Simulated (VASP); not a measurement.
A run of VASP 6.6.1 is set up as follows.

Contents of INCAR:

```
PREC     = Accurate       # precision mode
ENCUT    = 520            # plane-wave cutoff, eV
EDIFF    = 1E-6           # SCF threshold, eV
ISMEAR   = 0              # smearing method
SIGMA    = 0.1            # smearing width, eV
LREAL    = F              # projectors in reciprocal space
LASPH    = T              # aspherical terms in the spheres
NELM     = 80             # most SCF steps
ALGO     = Normal         # electronic algorithm
ISIF     = 2              # what is computed and relaxed
LWAVE    = F              # write WAVECAR
LCHARG   = F              # write CHGCAR
GGA      = PE             # functional
NBANDS   = 26             # bands
```

The input KPOINTS:

```
regular mesh
0
Gamma
  12 12 10
```

File POSCAR:

```
NbCrC3
1.0
    3.6821060724      0.0000000000      0.0000000000
   -1.8410530362      3.1887973982      0.0000000000
    0.0000000000      0.0000000000      4.2362502194
Nb Cr C
1 1 3
Direct
    0.3333333333      0.6666666667      0.5000000000
    0.0000000000      0.0000000000      0.0000000000
    0.0000000000      0.0000000000      0.5000000000
    0.3333333333      0.6666666667      0.0000000000
    0.6666666667      0.3333333333      0.0000000000
```

Potentials or basis: VASP PAW PBE potentials, release 64 (Nb_sv, Cr_pv, C).

Run with:

```console
$ cat potpaw_PBE.64/Nb_sv/POTCAR potpaw_PBE.64/Cr_pv/POTCAR potpaw_PBE.64/C/POTCAR > POTCAR
$ mpirun -np 1 vasp_std > vasp.out
```

Predict the band gap on the k mesh.

zero (an odd number of electrons rules out a gap without spin polarisation).

Estimate the pressure.

-0.1 GPa.

Caveat: the run has no spin polarisation. Spin polarisation is off, so any magnetic state and its effect on volume and gap are missing.

Run time: the PBE single point behind this (5 atoms in its input) took 84 s (wall time) on one MPI rank of AMD EPYC 9R45 (Zen 5). The host was shared with other jobs.
